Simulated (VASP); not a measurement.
Wanted: the native input for a VASP 6.6.1 run.

```yaml
Task: single point
Functional: PBE
Dispersion: D3(BJ)
Potentials_or_basis: VASP PAW PBE potentials, release 64 (In_d, Sb)
Cutoff: 400 eV
k_mesh: 6 × 6 × 1
Occupations: gaussian, width 0.05 eV
Spin: no spin polarisation
Dipole_correction: yes
Further_INCAR_settings: ALGO = Normal; EDIFF = 1e-06; NBANDS = 26; NELMDL = -8
```

The structure of InSb lies in POSCAR:

```
InSb
1.0
    4.6453220953      0.0000000000      0.0000000000
   -2.3226610477      4.0229669433      0.0000000000
    0.0000000000      0.0000000000     19.0491157136
In Sb
2 2
Direct
    0.3333333333      0.6666666667      0.2837483086
    0.6666666667      0.3333333333      0.4797163430
    0.6666666667      0.3333333333      0.2362314381
    0.3333333333      0.6666666667      0.4428874925
```

One way to write it, as run:

INCAR

```
SYSTEM = InSb
  PREC = Accurate
  ENCUT = 400
  EDIFF = 1E-6
  ISMEAR = 0
  SIGMA = 0.05
  LREAL = .FALSE.
  LASPH = .TRUE.
  NELM = 120
  ALGO = Normal
  ISIF = 2
  LWAVE = .FALSE.
  LCHARG = .FALSE.
  LDIPOL = .TRUE.
  IDIPOL = 3
  DIPOL = 0.5 0.5 0.361
  GGA = PE
  IVDW = 12
  NBANDS = 26
  GGA_COMPAT = .FALSE.
  NELMDL = -8
```

KPOINTS

```
regular mesh
0
G
  6 6 1
  0 0 0
```

Potentials or basis: VASP PAW PBE potentials, release 64 (In_d, Sb).

Launch:

```sh
$ cat potpaw_PBE.64/In_d/POTCAR potpaw_PBE.64/Sb/POTCAR > POTCAR
$ mpirun -np 1 vasp_std > vasp.out
```

It gave:

```
Largest force              : 0.006 eV/Å
Band gap on the k mesh     : zero (filled and empty bands touch)
Dispersion energy per atom : -0.218 eV
```

Caveat: spin-orbit coupling is left out, which moves the levels of the heavy elements.

It took 2.8 min on 1 thread of Intel Xeon 8481C, on a shared host, peak memory 0.34 GiB.
